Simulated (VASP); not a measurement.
# Co (P6_3/mmc) in VASP: single point with PBE

Aim: the single point of Co with PBE.

All numbers are computed with VASP 6.6.1; they aren't measurements. Logs are shortened: lines on timing, memory, paths and dates and some standing lists are left out, and cuts for length are marked.

### 1 The cell of the first run

It takes space group P6_3/mmc (No. 194, hexagonal). The conventional cell has a = 2.498 Å, b = 2.498 Å, c = 4.029 Å, α = 90.00°, β = 90.00°, γ = 120.00°. Co (site symmetry -6m2) has 12 Co at 2.48 to 2.50 Å within 3.3 Å.

### 2 Single point, PBE, collinear spin, ferromagnetic start

The input, INCAR:

```
SYSTEM = Co
  PREC = Accurate
  ENCUT = 600
  EDIFF = 1E-6
  ISMEAR = 0
  SIGMA = 0.05
  LREAL = .FALSE.
  LASPH = .TRUE.
  NELM = 200
  ALGO = Normal
  ISIF = 2
  LWAVE = .FALSE.
  LCHARG = .FALSE.
  ISPIN = 2
  MAGMOM = 1.5 1.5
  LORBIT = 11
  LMAXMIX = 4
  GGA = PE
  NBANDS = 20
  GGA_COMPAT = .FALSE.
```

The input, KPOINTS:

```
regular mesh
0
G
  10 10 6
  0 0 0
```

The input, POSCAR:

```
Co
1.0
    2.4979327616      0.0000000000      0.0000000000
   -1.2489663808      2.1632732285      0.0000000000
    0.0000000000      0.0000000000      4.0294966261
Co
2
Direct
    0.3333333333      0.6666666667      0.7500000000
    0.6666666667      0.3333333333      0.2500000000
```

Potentials or basis: VASP PAW PBE potentials, release 64 (Co).

Started as:

```sh
$ cat potpaw_PBE.64/Co/POTCAR > POTCAR
$ mpirun -np 1 vasp_std > vasp.out
```

OUTCAR:

```text
SYSTEM = Co
   PREC = Accurate
   ENCUT = 600
   EDIFF = 1E-6
   ISMEAR = 0
   LREAL = .FALSE.
   LASPH = .TRUE.
   NELM = 200
   ISIF = 2
   ISPIN = 2
   LORBIT = 11
   GGA = PE

 ion  position               nearest neighbor table
   1  0.333  0.667  0.750-   2 2.48   2 2.48   2 2.48   2 2.48   2 2.48   2 2.48
   2  0.667  0.333  0.250-   1 2.48   1 2.48   1 2.48   1 2.48   1 2.48   1 2.48

  LATTYP: Found a hexagonal cell.
 ALAT       =     2.4979327616
 C/A-ratio  =     1.6131325423

  Lattice vectors:

 A1 = (   2.4979327616,   0.0000000000,   0.0000000000)
 A2 = (  -1.2489663808,   2.1632732285,   0.0000000000)
 A3 = (   0.0000000000,   0.0000000000,   4.0294966261)

Analysis of symmetry for initial positions (statically):
=====================================================================
 Subroutine PRICEL returns:
 Original cell was already a primitive cell.

 Routine SETGRP: Setting up the symmetry group for a
 hexagonal supercell.

 Subroutine GETGRP returns: Found 24 space group operations
 (whereof 12 operations were pure point group operations)
 out of a pool of 24 trial point group operations.

The static configuration has the point symmetry D_3d.
 The point group associated with its full space group is D_6h.

Analysis of symmetry for dynamics (positions and initial velocities):
=====================================================================
 Subroutine PRICEL returns:
 Original cell was already a primitive cell.

 Routine SETGRP: Setting up the symmetry group for a
 hexagonal supercell.

 Subroutine GETGRP returns: Found 24 space group operations
 (whereof 12 operations were pure point group operations)
 out of a pool of 24 trial point group operations.

The dynamic configuration has the point symmetry D_3d.
 The point group associated with its full space group is D_6h.

Analysis of structural, dynamic, and magnetic symmetry:
=====================================================================
 Subroutine PRICEL returns:
 Original cell was already a primitive cell.

 Routine SETGRP: Setting up the symmetry group for a
 hexagonal supercell.

 Subroutine GETGRP returns: Found 24 space group operations
 (whereof 12 operations were pure point group operations)
 out of a pool of 24 trial point group operations.

The overall configuration has the point symmetry D_3d.
 The point group associated with its full space group is D_6h.

 Subroutine INISYM returns: Found 24 space group operations
 (whereof 12 operations are pure point group operations),
 and found     1 'primitive' translations

----------------------------------------------------------------------------------------

                                     Primitive cell

  volume of cell :      21.7742

  direct lattice vectors                    reciprocal lattice vectors
     2.497932762  0.000000000  0.000000000     0.400331032  0.231131229  0.000000000
    -1.248966381  2.163273229  0.000000000     0.000000000  0.462262458  0.000000000
     0.000000000  0.000000000  4.029496626     0.000000000  0.000000000  0.248169956

  length of vectors
     2.497932762  2.497932762  4.029496626     0.462262458  0.462262458  0.248169956

  position of ions in fractional coordinates (direct lattice)
     0.333333333  0.666666667  0.750000000
     0.666666667  0.333333333  0.250000000

  ion indices of the primitive-cell ions
   primitive index   ion index
                 1           1
                 2           2

----------------------------------------------------------------------------------------

 KPOINTS: regular mesh

Automatic generation of k-mesh.
 Grid dimensions read from file:
 generate k-points for:   10   10    6

 Generating k-lattice:

  Cartesian coordinates                     Fractional coordinates (reciprocal lattice)
     0.040033103  0.023113123  0.000000000     0.100000000 -0.000000000  0.000000000
     0.000000000  0.046226246  0.000000000     0.000000000  0.100000000  0.000000000
     0.000000000  0.000000000  0.041361659     0.000000000  0.000000000  0.166666667

  Length of vectors
     0.046226246  0.046226246  0.041361659

  Shift w.r.t. Gamma in fractional coordinates (k-lattice)
     0.000000000  0.000000000  0.000000000

 Subroutine IBZKPT returns following result:
 ===========================================

 Found     56 irreducible k-points:

 Following reciprocal coordinates:
            Coordinates               Weight
  0.000000  0.000000  0.000000      1.000000
  0.100000 -0.000000  0.000000      6.000000
  0.200000 -0.000000  0.000000      6.000000
  0.300000  0.000000  0.000000      6.000000
  0.400000  0.000000  0.000000      6.000000
  0.500000  0.000000  0.000000      3.000000
[... 16 lines left out ...]
  0.300000  0.100000  0.166667     24.000000
  0.400000  0.100000  0.166667     24.000000
 [... further k-points ...]
   k-points           NKPTS =     56   k-points in BZ     NKDIM =     56   number of bands    NBANDS=     20
   number of dos      NEDOS =    301   number of ions     NIONS =      2
   total plane-waves  NPLWV =  12800
   dimension x,y,z NGX =    20 NGY =   20 NGZ =   32
   dimension x,y,z NGXF=    40 NGYF=   40 NGZF=   64
   ions per type =               2
   NGX,Y,Z   is equivalent  to a cutoff of  13.31, 13.31, 13.20 a.u.
   NGXF,Y,Z  is equivalent  to a cutoff of  26.62, 26.62, 26.40 a.u.
 SYSTEM =  Co
   PREC   = accura    normal or accurate (medium, high low for compatibility)
   ISTART =      0    job   : 0-new  1-cont  2-samecut
   ICHARG =      2    charge: 1-file 2-atom 10-const
   ISPIN  =      2    spin polarized calculation?
   LNONCOLLINEAR =      F non collinear calculations
   LSORBIT =      F    spin-orbit coupling
   LASPH  =      T    aspherical Exc in radial PAW
   ENCUT  =  600.0 eV  44.10 Ry    6.64 a.u.   4.99  4.99  8.05*2*pi/ulx,y,z
   NELM   =    200;   NELMIN=  2; NELMDL= -5     # of ELM steps
   EDIFF  = 0.1E-05   stopping-criterion for ELM
   LREAL  =      F    real-space projection
   EDIFFG = 0.1E-04   stopping-criterion for IOM
   NSW    =      0    number of steps for IOM
   IBRION =     -1    ionic relax: 0-MD 1-quasi-New 2-CG
   NFREE  =      0    steps in history (QN), initial steepest desc. (CG)
   ISIF   =      2    stress and relaxation
   ISYM   =      2    0-nonsym 1-usesym 2-fastsym
   POTIM  = 0.5000    time-step for ionic-motion
   TEBEG  =    0.0;   TEEND  =   0.0 temperature during run
   PSTRESS=    0.0 pullay stress
   NELECT =      18.0000    total number of electrons
   NUPDOWN=      -1.0000    fix difference up-down
   EMIN   =  10.00;   EMAX   =-10.00  energy-range for DOS
   EFERMI =   0.00;   METHOD = LEGACY
   ISMEAR =     0;   SIGMA  =   0.05  broadening in eV -4-tet -1-fermi 0-gaus
   EFERMI_NEDOS =   21; number of points for ismear=-14 and -15
   IALGO  =     38    algorithm
   IMIX   =      4    mixing-type and parameters
     AMIX     =   0.40;   BMIX     =  1.00
     AMIX_MAG =   1.60;   BMIX_MAG =  1.00
  volume/ion in A,a.u.               =      10.89        73.47
  Fermi-wavevector in a.u.,A,eV,Ry     =   1.536449  2.903467 32.118922  2.360674
  Thomas-Fermi vector in A             =   2.643096
   LORBIT       =     11    0 simple, 1 ext, 2 COOP (PROOUT), +10 PAW based schemes
   GGA     = PE    functional components
   LHFCALC =     F    Hartree Fock is set to
   AEXX    =    0.0000 exact exchange contribution
   IVDW    =     0    specifies the selected vdW correction
   LEPSILON=     F    determine dielectric tensor
   LRPA    =     F    only Hartree local field effects (RPA)
 spin polarized calculation
 Gauss-broadening in eV      SIGMA  =   0.05
  energy-cutoff  :      600.00
  volume of cell :       21.77
 maximum number of plane-waves:       748
 NGX is ok and might be reduce to    20

 number of electron      17.9999993 magnetization       3.3157311

 Free energy of the ion-electron system (eV)
  ---------------------------------------------------
  ext. energy  EPLUGINS =         0.00000000
  ---------------------------------------------------
  free energy    TOTEN  =       -14.07346297 eV

  energy without entropy =      -14.07071675  energy(sigma->0) =      -14.07208986

 E-fermi :  10.1724     XC(G=0): -13.3840

 val. band max:       10.1593828851   @ k =   0.0000   0.0000   0.0000
 cond. band min:      10.1857309048   @ k =   0.2000   0.1000   0.3333
 fundamental gap:      0.0263480198
 Fermi energy:        10.1724155922

 spin component 1

 k-point     1 :       0.0000    0.0000    0.0000
  band No.  band energies     occupation
      1       1.3133      1.00000
      2       5.0773      1.00000
      3       7.5857      1.00000
      4       7.5906      1.00000
      5       7.5906      1.00000
      6       7.9021      1.00000
[... 12 lines left out ...]
     19      35.9752      0.00000
     20      35.9752      0.00000

 k-point     2 :       0.1000   -0.0000    0.0000
  band No.  band energies     occupation
      1       1.6606      1.00000
      2       5.2800      1.00000
      3       7.3092      1.00000
      4       7.7508      1.00000
      5       7.7882      1.00000
      6       7.8688      1.00000
[... 12 lines left out ...]
     19      36.8190      0.00000
     20      38.9027      0.00000

 k-point     3 :       0.2000   -0.0000    0.0000
  band No.  band energies     occupation
      1       2.6456      1.00000
      2       5.7191      1.00000
      3       6.9993      1.00000
      4       7.1029      1.00000
      5       7.6383      1.00000
      6       7.9159      1.00000
[... 12 lines left out ...]
     19      35.7121      0.00000
     20      38.8050      0.00000

 k-point     4 :       0.3000    0.0000    0.0000
  band No.  band energies     occupation
      1       4.0232      1.00000
      2       5.8444      1.00000
      3       6.3531      1.00000
      4       6.9703      1.00000
      5       7.6536      1.00000
      6       7.6727      1.00000
[... 429 lines left out ...]
 k-point    23 :       0.3000    0.1000    0.1667
  band No.  band energies     occupation
      1       4.9193      1.00000
      2       5.9236      1.00000
      3       6.1398      1.00000
      4       6.8165      1.00000
      5       7.4910      1.00000
      6       7.8163      1.00000
[... 12 lines left out ...]
     19      35.0623      0.00000
     20      35.2407      0.00000

 k-point    24 :       0.4000    0.1000    0.1667
  band No.  band energies     occupation
      1       5.3123      1.00000
      2       5.6876      1.00000
      3       6.2354      1.00000
      4       6.7606      1.00000
      5       7.4261      1.00000
      6       8.0562      1.00000
[... 12 lines left out ...]
     19      34.3697      0.00000
     20      34.6384      0.00000

 [... further k-points ...]

 spin component 2

 k-point     1 :       0.0000    0.0000    0.0000
  band No.  band energies     occupation
      1       1.3203      1.00000
      2       6.0581      1.00000
      3       9.2642      1.00000
      4       9.2815      1.00000
      5       9.2815      1.00000
      6       9.6486      1.00000
[... 12 lines left out ...]
     19      36.2857      0.00000
     20      36.2857      0.00000

 k-point     2 :       0.1000   -0.0000    0.0000
  band No.  band energies     occupation
      1       1.6691      1.00000
      2       6.2907      1.00000
      3       8.9370      1.00000
      4       9.2248      1.00000
      5       9.4585      1.00000
      6       9.5005      1.00000
[... 12 lines left out ...]
     19      36.6913      0.00000
     20      39.2033      0.00000

 k-point     3 :       0.2000   -0.0000    0.0000
  band No.  band energies     occupation
      1       2.6693      1.00000
      2       6.8317      1.00000
      3       8.2468      1.00000
      4       8.5122      1.00000
      5       9.2903      1.00000
      6       9.6638      1.00000
[... 12 lines left out ...]
     19      36.1114      0.00000
     20      38.9180      0.00000

 k-point     4 :       0.3000    0.0000    0.0000
  band No.  band energies     occupation
      1       4.1461      1.00000
      2       7.1203      1.00000
      3       7.5461      1.00000
      4       8.2584      1.00000
      5       9.2424      1.00000
      6       9.3833      1.00000
[... 429 lines left out ...]
 k-point    23 :       0.3000    0.1000    0.1667
  band No.  band energies     occupation
      1       5.2838      1.00000
      2       7.1028      1.00000
      3       7.3777      1.00000
      4       8.1215      1.00000
      5       9.0442      1.00000
      6       9.4361      1.00000
[... 12 lines left out ...]
     19      35.4122      0.00000
     20      35.4503      0.00000

 k-point    24 :       0.4000    0.1000    0.1667
  band No.  band energies     occupation
      1       6.2500      1.00000
      2       6.9004      1.00000
      3       7.3839      1.00000
      4       7.9259      1.00000
      5       9.0557      1.00000
      6       9.5648      1.00000
[... 12 lines left out ...]
     19      34.5330      0.00000
     20      35.0113      0.00000

 [... further k-points ...]
[... 5 lines left out ...]
  --------------------------------------------------------------------------------------
  -------------------------------------------------------------------------------------
  Total       -0.0719277     -0.0719277     -0.0952835      0.0000000      0.0000000      0.0000000
  in kB       -5.2925330     -5.2925330     -7.0110882      0.0000000      0.0000000      0.0000000
  external PRESSURE =      -5.8653848 kB  Pullay stress =       0.0000000 kB

 VOLUME and BASIS-vectors are now :
 -----------------------------------------------------------------------------
  energy-cutoff  :      600.00
  volume of cell :       21.77
      direct lattice vectors                 reciprocal lattice vectors
     2.497932762  0.000000000  0.000000000     0.400331032  0.231131229  0.000000000
    -1.248966381  2.163273229  0.000000000     0.000000000  0.462262458  0.000000000
     0.000000000  0.000000000  4.029496626     0.000000000  0.000000000  0.248169956

 POSITION                                       TOTAL-FORCE (eV/Angst)
 -----------------------------------------------------------------------------------
     -0.00000      1.44218      3.02212         0.000000     -0.000000      0.000000
      1.24897      0.72109      1.00737        -0.000000      0.000000      0.000000
 -----------------------------------------------------------------------------------
    total drift:                                0.000000      0.000000     -0.000000

  FREE ENERGIE OF THE ION-ELECTRON SYSTEM (eV)
  ---------------------------------------------------
  free  energy   TOTEN  =       -14.0734629654 eV

  energy  without entropy=      -14.0707167536  energy(sigma->0) =      -14.07208986

 total charge

# of ion       s       p       d       tot
------------------------------------------
    1        0.489   0.520   7.257   8.265
    2        0.489   0.520   7.257   8.265
--------------------------------------------------
tot          0.977   1.040  14.514  16.531

 magnetization (x)

# of ion       s       p       d       tot
------------------------------------------
    1       -0.013  -0.052   1.742   1.677
    2       -0.013  -0.052   1.742   1.677
--------------------------------------------------
tot         -0.026  -0.104   3.485   3.355
```

Wall time 45 s (1 thread of Intel Xeon 8481C, shared host); peak memory 0.17 GiB.

What came out:

```yaml
Free_energy: -14.0735 eV
Pressure: -0.6 GPa
Net_moment: 3.32 μB per cell
Site_moments: Co +1.68 μB
Valence_electrons_inside_the_program's_atomic_spheres: Co 8.27
```

Levels at points of the mesh, in eV from the Fermi level:
Spin up:
```
           k point  band 7  band 8  band 9  band 10  band 11  band 12  band 13  band 14  band 15  band 16
(0.00, 0.00, 0.00)   -2.27   -1.93   -1.93    -0.83    -0.83    -0.01     6.37    21.94    24.44    24.44
(0.50, 0.00, 0.00)   -2.17   -0.71   -0.60    -0.56     1.30     3.30     9.70    10.34    12.74    13.95
(0.00, 0.00, 0.50)   -2.65   -2.65   -1.14    -1.14    -1.14    -1.14    15.07    15.07    22.67    22.67
(0.50, 0.00, 0.50)   -1.06   -1.06   -0.62    -0.62     1.62     1.62     7.24     7.24    18.29    18.29
```
Spin down:
```csv
k point,band 5,band 6,band 7,band 8,band 9,band 10
"(0.00, 0.00, 0.00)",-0.89,-0.52,-0.52,-0.13,-0.13,-0.07
"(0.50, 0.00, 0.00)",-1.07,-0.97,-0.55,1.23,1.36,1.39
"(0.00, 0.00, 0.50)",-0.96,-0.96,-0.96,-0.96,0.76,0.76
"(0.50, 0.00, 0.50)",-0.02,-0.02,0.30,0.30,1.33,1.33
```
